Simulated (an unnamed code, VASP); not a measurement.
Given: the input of a run of the unnamed code on SnTe.

The input input:

```
crystal:
  lattice:
    - [0.0, 3.611146, 3.611146]
    - [3.611146, 0.0, 3.611146]
    - [3.611146, 3.611146, 0.0]
  atoms:
    - { symbol: Te, position: [0.25, 0.25, 0.25] }
    - { symbol: Sn, position: [0.0, 0.0, 0.0] }
hamiltonian:
  xc: { exchange: pbe, correlation: pbe, exx: { coeff: 0.25, omega: 0.3 } }
  pseudopotentials: { kind: paw }
kpoints:
  mp_grid: { grid: [4, 4, 4] }
scf:
  occupations: { method: fermi_dirac, width: 0.05 }
output:
  forces: true
  stress: true
  eigenvalues: true
relax:
  f_tol: 0.01
  max_steps: 40
  cell: { stress_tol: 0.05 }
```

Question: Translate it to VASP 6.6.1. Potentials there: VASP PAW PBE potentials, release 64 (Te, Sn_d).

Answer: As run (the cutoff follows the program's own potentials):

File POSCAR:

```
SnTe
1.0
    0.0000000000      3.6111460000      3.6111460000
    3.6111460000      0.0000000000      3.6111460000
    3.6111460000      3.6111460000      0.0000000000
Te Sn
1 1
Direct
    0.2500000000      0.2500000000      0.2500000000
    0.0000000000      0.0000000000      0.0000000000
```

INCAR.step1

```
  ALGO = Normal
  EDIFF = 1E-5
  ENCUT = 600
  GGA = PE
  ISMEAR = -1
  LASPH = True
  LCHARG = False
  LREAL = False
  LWAVE = True
  NBANDS = 17
  NELM = 80
  PREC = Accurate
  SIGMA = 0.05
```

INCAR.step2

```
  AEXX = 0.25
  ALGO = Normal
  EDIFF = 1E-6
  EDIFFG = -0.01
  ENCUT = 600
  GGA = PE
  HFSCREEN = 0.3
  IBRION = 2
  ISIF = 3
  ISMEAR = -1
  ISTART = 1
  LASPH = True
  LCHARG = False
  LHFCALC = True
  LREAL = False
  LWAVE = False
  NELM = 80
  NSW = 60
  PREC = Accurate
  PRECFOCK = Normal
  SIGMA = 0.05
```

KPOINTS

```
k-points
0
Gamma
  4 4 4
```

Potentials or basis: VASP PAW PBE potentials, release 64 (Te, Sn_d).

Command:

```console
$ cat potpaw_PBE.64/Te/POTCAR potpaw_PBE.64/Sn_d/POTCAR > POTCAR
$ cp INCAR.step1 INCAR
$ mpirun -np 1 vasp_std > vasp.out
$ cp INCAR.step2 INCAR
$ mpirun -np 1 vasp_std > vasp.out
```

Both were run:

|  | VASP | unnamed code | unnamed code less VASP |
| --- | --- | --- | --- |
| relaxed volume (Å³/atom) | 45.69 | 45.88 | +0.191 |
| relaxed length of the cell vector where the two differ most in proportion (Å) | 5.056 | 5.063 | +0.0070 |

VASP's potentials were made for PBE, not for PBE-based screened hybrid. VASP's potentials hold 20 valence electrons a cell and the unnamed code's 30, so a difference there can come from the potentials and not from the codes.

Spin-orbit coupling is off throughout. Noted on the unnamed code's run: the plane-wave basis is chosen anew once the cell has moved, so the energies of steps on either side of that aren't comparable.

How long it took:

|  | unnamed code | VASP |
| --- | --- | --- |
| wall time | 33 s | not given |
| run on | 2 threads | 1 core |
| processor | AMD EPYC 7R13 (Zen 3) | Intel Xeon 8259CL |
| GPUs | 1 NVIDIA H100 GPU | none |
| launch command | not recorded | `mpirun -np 1 vasp_std > vasp.out` |

Each run was timed once on a host shared with other jobs, which can slow it. The unnamed code's time covers its whole relaxation, of 4 steps. The unnamed code was a development build.
